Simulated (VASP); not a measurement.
# InAs in VASP: relaxation of the atoms with PBE+D3(BJ)

Aim: the relaxation of the atoms of InAs with PBE+D3(BJ).

Program: VASP 6.6.1. These are calculated values, not measurements. Logs are shortened: lines on timing, memory, paths and dates and some standing lists are left out, and cuts for length are marked.

## Step 1: The cell of the first run

The cell holds a slab with vacuum, 16 atoms: a = 8.644 Å, b = 6.112 Å, c = 22.483 Å, α = 90.00°, β = 90.00°, γ = 90.00°.

## Step 2: Relaxation of the atoms, PBE+D3(BJ)

INCAR

```
SYSTEM = InAs
ALGO = Normal
DIPOL = 0.5 0.5 0.500
EDIFF = 1E-7
EDIFFG = -0.03
ENCUT = 520
GGA = PE
IBRION = 2
IDIPOL = 3
ISIF = 2
ISMEAR = 0
IVDW = 12
KPAR = 2
LASPH = .True.
LCHARG = .False.
LDIPOL = .True.
LREAL = Auto
LWAVE = .False.
NELM = 80
NSW = 90
PREC = Accurate
SIGMA = 0.1
```

KPOINTS

```
k-points
0
Gamma
  2 3 1
  0 0 0
```

POSCAR

```
InAs
1.0
    8.6438581907      0.0000000000      0.0000000000
    0.0000000000      6.1121307423      0.0000000000
    0.0000000000      0.0000000000     22.4828936431
In As
8 8
Selective dynamics
Direct
    0.2500000000      0.5000000000      0.3558260839  F F F
    0.7500000000      0.5000000000      0.3558260839  F F F
    0.5000000000      0.0000000000      0.4519420280  F F F
    0.0000000000      0.0000000000      0.4519420280  F F F
    0.7500000000      0.5000000000      0.5480579720  T T T
    0.2500000000      0.5000000000      0.5480579720  T T T
    0.0000000000      0.0000000000      0.6441739161  T T T
    0.5000000000      0.0000000000      0.6441739161  T T T
    0.5000000000      0.2500000000      0.3558260839  F F F
    0.0000000000      0.2500000000      0.3558260839  F F F
    0.7500000000      0.7500000000      0.4519420280  F F F
    0.2500000000      0.7500000000      0.4519420280  F F F
    0.0000000000      0.2500000000      0.5480579720  T T T
    0.5000000000      0.2500000000      0.5480579720  T T T
    0.2500000000      0.7500000000      0.6441739161  T T T
    0.7500000000      0.7500000000      0.6441739161  T T T
```

Potentials or basis: VASP PAW PBE potentials, release 64 (In_d, As).

Run with:

```console
$ cat potpaw_PBE.64/In_d/POTCAR potpaw_PBE.64/As/POTCAR > POTCAR
$ mpirun -np 4 vasp_std > vasp.out
```

OUTCAR:

```text
SYSTEM = InAs
   EDIFF = 1E-7
   EDIFFG = -0.03
   ENCUT = 520
   GGA = PE
   IBRION = 2
   ISIF = 2
   ISMEAR = 0
   IVDW = 12
   LASPH = .True.
   LREAL = Auto
   NELM = 80
   NSW = 90
   PREC = Accurate
 IVDW          = 12

 ion  position               nearest neighbor table
   1  0.250  0.500  0.356-   9 2.65  10 2.65  12 2.65
   2  0.750  0.500  0.356-   9 2.65  10 2.65  11 2.65
   3  0.500  0.000  0.452-  14 2.65  12 2.65  11 2.65   9 2.65
   4  0.000  0.000  0.452-  13 2.65  12 2.65  11 2.65  10 2.65
   5  0.750  0.500  0.548-  11 2.65  13 2.65  14 2.65  16 2.65
   6  0.250  0.500  0.548-  12 2.65  13 2.65  14 2.65  15 2.65
   7  0.000  0.000  0.644-  15 2.65  16 2.65  13 2.65
   8  0.500  0.000  0.644-  15 2.65  16 2.65  14 2.65
   9  0.500  0.250  0.356-   1 2.65   2 2.65   3 2.65
  10  0.000  0.250  0.356-   1 2.65   2 2.65   4 2.65
  11  0.750  0.750  0.452-   5 2.65   4 2.65   3 2.65   2 2.65
  12  0.250  0.750  0.452-   6 2.65   4 2.65   3 2.65   1 2.65
  13  0.000  0.250  0.548-   4 2.65   5 2.65   6 2.65   7 2.65
  14  0.500  0.250  0.548-   3 2.65   5 2.65   6 2.65   8 2.65
  15  0.250  0.750  0.644-   7 2.65   8 2.65   6 2.65
  16  0.750  0.750  0.644-   7 2.65   8 2.65   5 2.65
[... 8 lines left out ...]
 A1 = (   0.0000000000,  -6.1121307423,   0.0000000000)
 A2 = (   8.6438581907,   0.0000000000,   0.0000000000)
 A3 = (   0.0000000000,   0.0000000000,  22.4828936431)

Analysis of symmetry for initial positions (statically):
=====================================================================
 Subroutine PRICEL returns following result:

  LATTYP: Found a simple orthorhombic cell.
 ALAT       =     4.3219290953
 B/A-ratio  =     1.4142135624
 C/A-ratio  =     5.2020505536
[... 12 lines left out ...]
 Subroutine GETGRP returns: Found  4 space group operations
 (whereof  2 operations were pure point group operations)
 out of a pool of  8 trial point group operations.

The static configuration has the point symmetry C_1h.
 The point group associated with its full space group is C_2v.

Analysis of symmetry for dynamics (positions and initial velocities):
=====================================================================
 Subroutine PRICEL returns following result:

  LATTYP: Found a simple orthorhombic cell.
 ALAT       =     4.3219290953
 B/A-ratio  =     1.4142135624
 C/A-ratio  =     5.2020505536
[... 12 lines left out ...]
 Subroutine GETGRP returns: Found  4 space group operations
 (whereof  2 operations were pure point group operations)
 out of a pool of  8 trial point group operations.

The dynamic configuration has the point symmetry C_1h.
 The point group associated with its full space group is C_2v.

Analysis of constrained symmetry for selective dynamics:
=====================================================================
 Subroutine PRICEL returns following result:

  LATTYP: Found a simple orthorhombic cell.
 ALAT       =     4.3219290953
 B/A-ratio  =     1.4142135624
 C/A-ratio  =     5.2020505536
[... 12 lines left out ...]
 Subroutine GETGRP returns: Found  2 space group operations
 (whereof  2 operations were pure point group operations)
 out of a pool of  8 trial point group operations.

The constrained configuration has the point symmetry C_1h.

 Subroutine INISYM returns: Found  2 space group operations
 (whereof  2 operations are pure point group operations),
 and found     2 'primitive' translations

----------------------------------------------------------------------------------------

                                     Primitive cell

  volume of cell :     593.9125

  direct lattice vectors                    reciprocal lattice vectors
     4.321929095  0.000000000  0.000000000     0.231378160  0.000000000  0.000000000
     0.000000000  6.112130742  0.000000000     0.000000000  0.163609066  0.000000000
     0.000000000  0.000000000 22.482893643     0.000000000  0.000000000  0.044478260

  length of vectors
     4.321929095  6.112130742 22.482893643     0.231378160  0.163609066  0.044478260

  position of ions in fractional coordinates (direct lattice)
     0.500000000  0.500000000  0.355826084
     1.000000000  0.000000000  0.451942028
[... 40 lines left out ...]
 ===========================================

 Found      4 irreducible k-points:

 Following reciprocal coordinates:
            Coordinates               Weight
  0.000000  0.000000  0.000000      1.000000
  0.500000  0.000000  0.000000      1.000000
  0.000000  0.333333  0.000000      2.000000
  0.500000  0.333333  0.000000      2.000000
   k-points           NKPTS =      4   k-points in BZ     NKDIM =      4   number of bands    NBANDS=     86
   number of dos      NEDOS =    301   number of ions     NIONS =     16
   total plane-waves  NPLWV = 516096
   dimension x,y,z NGX =    64 NGY =   48 NGZ =  168
   dimension x,y,z NGXF=   128 NGYF=   96 NGZF=  336
   ions per type =               8   8
   NGX,Y,Z   is equivalent  to a cutoff of  12.31, 13.06, 12.42 a.u.
   NGXF,Y,Z  is equivalent  to a cutoff of  24.62, 26.11, 24.84 a.u.
 SYSTEM =  InAs
   PREC   = accura    normal or accurate (medium, high low for compatibility)
   ISTART =      0    job   : 0-new  1-cont  2-samecut
   ICHARG =      2    charge: 1-file 2-atom 10-const
   ISPIN  =      1    spin polarized calculation?
   LNONCOLLINEAR =      F non collinear calculations
   LSORBIT =      F    spin-orbit coupling
   LASPH  =      T    aspherical Exc in radial PAW
   ENCUT  =  520.0 eV  38.22 Ry    6.18 a.u.  16.07 11.36 41.80*2*pi/ulx,y,z
   NELM   =     80;   NELMIN=  2; NELMDL= -5     # of ELM steps
   EDIFF  = 0.1E-06   stopping-criterion for ELM
   LREAL  =      T    real-space projection
   EDIFFG = -.3E-01   stopping-criterion for IOM
   NSW    =     90    number of steps for IOM
   IBRION =      2    ionic relax: 0-MD 1-quasi-New 2-CG
   NFREE  =      1    steps in history (QN), initial steepest desc. (CG)
   ISIF   =      2    stress and relaxation
   ISYM   =      2    0-nonsym 1-usesym 2-fastsym
   POTIM  = 0.5000    time-step for ionic-motion
   TEBEG  =    0.0;   TEEND  =   0.0 temperature during run
   PSTRESS=    0.0 pullay stress
   NELECT =     144.0000    total number of electrons
   NUPDOWN=      -1.0000    fix difference up-down
   EMIN   =  10.00;   EMAX   =-10.00  energy-range for DOS
   EFERMI =   0.00;   METHOD = LEGACY
   ISMEAR =     0;   SIGMA  =   0.10  broadening in eV -4-tet -1-fermi 0-gaus
   EFERMI_NEDOS =   21; number of points for ismear=-14 and -15
   IALGO  =     38    algorithm
   IMIX   =      4    mixing-type and parameters
     AMIX     =   0.40;   BMIX     =  1.00
     AMIX_MAG =   1.60;   BMIX_MAG =  1.00
  volume/ion in A,a.u.               =      74.24       500.99
  Fermi-wavevector in a.u.,A,eV,Ry     =   0.810236  1.531124  8.931984  0.656482
  Thomas-Fermi vector in A             =   1.919374
   LORBIT       =      0    0 simple, 1 ext, 2 COOP (PROOUT), +10 PAW based schemes
   GGA     = PE    functional components
   LHFCALC =     F    Hartree Fock is set to
   AEXX    =    0.0000 exact exchange contribution
   IVDW    =    12    specifies the selected vdW correction
   LEPSILON=     F    determine dielectric tensor
   LRPA    =     F    only Hartree local field effects (RPA)
 conjugate gradient relaxation of ions
 non-spin polarized calculation
 Gauss-broadening in eV      SIGMA  =   0.10
  energy-cutoff  :      520.00
  volume of cell :     1187.83
 maximum number of plane-waves:     32024
   NGX = 33   NGY = 23   NGZ = 83

--------------------------------------- Ionic step        1  -------------------------------------------

 number of electron     143.9999992 magnetization

 Free energy of the ion-electron system (eV)
  ---------------------------------------------------
  ext. energy  EPLUGINS =         0.00000000
  ---------------------------------------------------
  free energy    TOTEN  =       -56.37044573 eV

  energy without entropy =      -56.37036317  energy(sigma->0) =      -56.37040445

------------------------ aborting loop because EDIFF is reached ----------------------------------------

 Edisp (eV)   -3.58131

 E8    (eV) :    -1.7163
[... 39 lines left out ...]
  FREE ENERGIE OF THE ION-ELECTRON SYSTEM (eV)
  ---------------------------------------------------
  free  energy   TOTEN  =       -59.9517575576 eV

  energy  without entropy=      -59.9516749952  energy(sigma->0) =      -59.95171628

 dipolmoment           0.000000      0.000000     -0.001123 electrons x Angstroem

--------------------------------------- Ionic step        2  -------------------------------------------

 number of electron     143.9999997 magnetization

------------------------ aborting loop because EDIFF is reached ----------------------------------------
[... 97 lines left out ...]
  FREE ENERGIE OF THE ION-ELECTRON SYSTEM (eV)
  ---------------------------------------------------
  free  energy   TOTEN  =       -60.5137521165 eV

  energy  without entropy=      -60.5137469517  energy(sigma->0) =      -60.51374953

 vacuum level on the upper side and lower side of the slab       (xc-potential included)        -0.047        -0.215

[... ionic steps 4 to 22 ...]

--------------------------------------- Ionic step       23  -------------------------------------------

 number of electron     143.9999991 magnetization

------------------------ aborting loop because EDIFF is reached ----------------------------------------
[... 103 lines left out ...]
--------------------------------------- Ionic step       25  -------------------------------------------

 number of electron     143.9999993 magnetization

 dipolmoment           0.000000      0.000000      0.045853 electrons x Angstroem

 Free energy of the ion-electron system (eV)
  ---------------------------------------------------
  ext. energy  EPLUGINS =         0.00000000
  ---------------------------------------------------
  free energy    TOTEN  =       -57.36736031 eV

  energy without entropy =      -57.36730777  energy(sigma->0) =      -57.36733404

 E-fermi :  -1.0617     XC(G=0):  -4.0825

 val. band max:       -1.3042458940   @ k =   0.0000   0.0000   0.0000
 cond. band min:      -0.8192357297   @ k =   0.0000   0.0000   0.0000
 fundamental gap:      0.4850101643
 Fermi energy:        -1.0617344618

 k-point     1 :       0.0000    0.0000    0.0000
  band No.  band energies     occupation
      1     -15.8027      2.00000
      2     -15.7909      2.00000
      3     -15.7616      2.00000
      4     -15.7571      2.00000
      5     -15.7416      2.00000
      6     -15.7344      2.00000
[... 337 lines left out ...]
     83       2.6023      0.00000
     84       2.6023      0.00000
 [bands above 84 left out]

------------------------ aborting loop because EDIFF is reached ----------------------------------------

 vacuum level on the upper side and lower side of the slab       (xc-potential included)         0.000        -0.169

 Edisp (eV)   -3.56939

 E8    (eV) :    -1.7106

  FORCE on cell =-STRESS in cart. coord.  units (eV):
  Direction    XX          YY          ZZ          XY          YZ          ZX
  --------------------------------------------------------------------------------------
  -------------------------------------------------------------------------------------
  Total      -1.25435    -3.33751     0.69693     0.00000     2.76996     0.00000
  in kB      -1.69191    -4.50175     0.94004     0.00000     3.73621     0.00000
  external pressure =       -1.75 kB  Pullay stress =        0.00 kB
[... 31 lines left out ...]
  FREE ENERGIE OF THE ION-ELECTRON SYSTEM (eV)
  ---------------------------------------------------
  free  energy   TOTEN  =       -60.9367501014 eV

  energy  without entropy=      -60.9366975611  energy(sigma->0) =      -60.93672383

 reached required accuracy - stopping structural energy minimisation

 vacuum level on the upper side and lower side of the slab         3.395         3.223
```

Run time: 37 min. Hardware: 4 MPI ranks of Intel Xeon 6975P-C (Granite Rapids), shared host; peak memory 0.73 GiB.

Results:

```yaml
Free_energy: -60.9368 eV
Energy_gained_by_relaxing: 61.6 meV/atom
Ionic_steps: 25
Band_gap_on_the_k_mesh: 0.48 eV
Dispersion_energy_per_atom: -0.223 eV
```

The path:
```csv
step,energy change (eV),largest force on free atoms (eV/Å),pressure (GPa)
1,0.0000,1.1087,-0.09
2,-0.2233,0.9349,-0.07
3,-0.5620,0.8692,-0.07
4,-0.5735,0.9663,-0.07
5,-0.8037,0.6443,-0.15
6,-0.9365,0.3272,-0.25
7,-0.9438,0.3432,-0.28
8,-0.9442,0.3302,-0.27
9,-0.9693,0.1298,-0.26
10,-0.9704,0.1765,-0.25
11,-0.9729,0.1130,-0.26
12,-0.9769,0.0949,-0.25
13,-0.9769,0.1001,-0.25
14,-0.9788,0.0731,-0.24
15,-0.9789,0.0812,-0.24
16,-0.9808,0.0627,-0.23
17,-0.9820,0.0771,-0.18
18,-0.9822,0.0651,-0.19
19,-0.9832,0.0574,-0.19
20,-0.9832,0.0561,-0.19
21,-0.9839,0.0305,-0.18
22,-0.9839,0.0378,-0.18
23,-0.9844,0.0325,-0.18
24,-0.9844,0.0329,-0.18
25,-0.9850,0.0268,-0.18
```

Final structure:
```
CELL_PARAMETERS angstrom
8.64386 0.00000 0.00000
0.00000 6.11213 0.00000
0.00000 0.00000 22.48289
ATOMIC_POSITIONS crystal
In 0.25000 0.50000 0.35583
In 0.75000 0.50000 0.35583
In 0.50000 0.00000 0.45194
In 0.00000 0.00000 0.45194
In 0.75000 0.50908 0.55461
In 0.25000 0.50908 0.55461
In 0.00000 0.94405 0.62635
In 0.50000 0.94405 0.62635
As 0.50000 0.25000 0.35583
As 0.00000 0.25000 0.35583
As 0.75000 0.75000 0.45194
As 0.25000 0.75000 0.45194
As 0.00000 0.25954 0.54795
As 0.50000 0.25954 0.54795
As 0.25000 0.72648 0.65742
As 0.75000 0.72648 0.65742
```

Levels at points of the mesh, in eV from the valence-band top:
```tsv
k point	band 70	band 71	band 72	band 73	band 74	band 75
(0.00, 0.00, 0.00)	-0.30	-0.22	0.00	0.48	0.82	1.23
(0.50, 0.00, 0.00)	-0.79	-0.20	-0.20	0.88	0.88	1.93
```

Caveat: semilocal functionals underestimate gaps, and a narrow one can read as zero; spin-orbit coupling is left out, which moves the levels of the heavy elements.
